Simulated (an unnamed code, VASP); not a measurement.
**One calculation of CoSi, two programs**

```
Co Si
1.0
     4.29792    0.00000    0.00000
     0.00000    4.29792    0.00000
     0.00000    0.00000    4.56377
Co Si
4 4
Direct
  0.14502 0.14502 0.14502
  0.35498 0.85498 0.64502
  0.64502 0.35498 0.85498
  0.85498 0.64502 0.35498
  0.84316 0.84316 0.84316
  0.65684 0.15684 0.34316
  0.34316 0.65684 0.15684
  0.15684 0.34316 0.65684
```

Change from the starting cell: strain -0.030 along x and y, +0.030 along z, atoms carried along.

Alike in both runs: task single point; functional PBE; k mesh 10 × 10 × 10; occupations gaussian, width 0.15 eV; no spin polarisation.

```csv
,VASP,unnamed code
version,VASP 6.6.1,unnamed code
potentials or method,"VASP PAW PBE potentials, release 64 (Co, Si)","scalar-relativistic, plane waves, PAW"
plane-wave cutoff (eV),520,420
valence electrons in the cell,52,84
```

```tsv
	VASP	unnamed code	unnamed code less VASP
gap on the k mesh at the Fermi level (eV)	none	none	-
pressure (GPa)	8.2	8.5	+0.31
traceless stress, the component that is largest in VASP (GPa)	-9.54	-9.47	+0.066
rms of the force components (eV/Å)	0.080	0.079	-0.0010
```

Atom by atom the forces differ by 0.003 eV/Å (rms over components). A gap of «none» marks a metal or a gap that the smearing closes. VASP's potentials hold 52 valence electrons a cell and the unnamed code's 84, so a difference there can come from the potentials and not from the codes.

How long it took:

- unnamed code: 32 s of wall time on 2 threads of an Intel Xeon at 2.7 GHz, started by `dft run input.yaml --threads 2 --pin off --max-ram 5120MiB --backend cpu --events-out ev --progress --plain --runs-dir out`.

Each run was timed once on a host shared with other jobs, which can slow it. A time includes anything else that the run computed. The unnamed code was a development build.
